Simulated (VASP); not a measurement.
SnTe:

```
Sn Te
1.0
     0.04690    3.20433    3.20433
     3.20433    0.04690    3.20433
     3.20433    3.20433    0.04690
Sn Te
1 1
Cartesian
  0.0000 0.0000 0.0000
  3.2278 3.2278 3.2278
```

This cell differs from its parent crystal: epitaxial 111 strain -1.0%.

Base run:

```yaml
Program: VASP 6.6.1
Functional: PBE
Potentials_or_basis: VASP PAW PBE potentials, release 64 (Sn_d, Te)
Cutoff: 500 eV
k_mesh: 8 × 8 × 8
Occupations: fermi-dirac, width 0.02 eV
Spin: no spin polarisation
```

Its results: band gap on the k mesh zero (bands 10 and 11 overlap by 0.14 eV); pressure 0.9 GPa.

The run is repeated on the same cell with these changes: functional from PBE to r2SCAN; cutoff from 500 eV to 550 eV. What comes out?

Band gap on the k mesh zero (bands 10 and 11 overlap by 0.09 eV); pressure 0.2 GPa.

Caveats: semilocal functionals underestimate gaps, and a narrow one can read as zero; spin-orbit coupling is left out, which moves the levels of the heavy elements; the PAW data sets were made with another functional, which shifts forces and pressure a little (at least some runs).

Wall-clock times with 2 atoms in the input: PBE single point, 84 s; r2SCAN single point, 3.2 min. They ran on one MPI rank of Intel Xeon 8481C. Launch command: `mpirun -np 1 vasp_std > vasp.out`. Each time covers all that its run computed. The hosts were shared with other jobs, which can slow a run.
